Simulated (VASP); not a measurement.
C: single point with PBE

C:

```xyz
2
Lattice="0.0000 1.7858 1.7858 1.7858 0.0000 1.7858 1.7858 1.7858 0.0000" Properties=species:S:1:pos:R:3 pbc="T T T"
C     1.7858    1.7858    1.7858
C     2.6787    2.6787    2.6787
```

```json
{
 "Program": "VASP 6.6.1",
 "Task": "single point",
 "Functional": "PBE",
 "Potentials or basis": "VASP PAW PBE potentials, release 64 (C)",
 "Cutoff": "600 eV",
 "k mesh": "12 × 12 × 12",
 "Occupations": "gaussian, width 0.02 eV",
 "Spin": "non-collinear spin, zero start, spin-orbit coupling",
 "Starting moments": "[[0.0, 0.0, 0.0], [0.0, 0.0, 0.0]] μB"
}
```

```
Pressure                                              : 0.0 GPa
Net moment                                            : 0.00 μB per cell
Valence electrons inside the program's atomic spheres : C 2.57
```

Moments on the atoms (μB; x, y, z):
```
C   0.00 0.00 0.00
C   0.00 0.00 0.00
```

It took 43 s on 1 thread of Intel(R) Xeon(R) Processor (Emerald Rapids), on a shared host, peak memory 0.16 GiB.
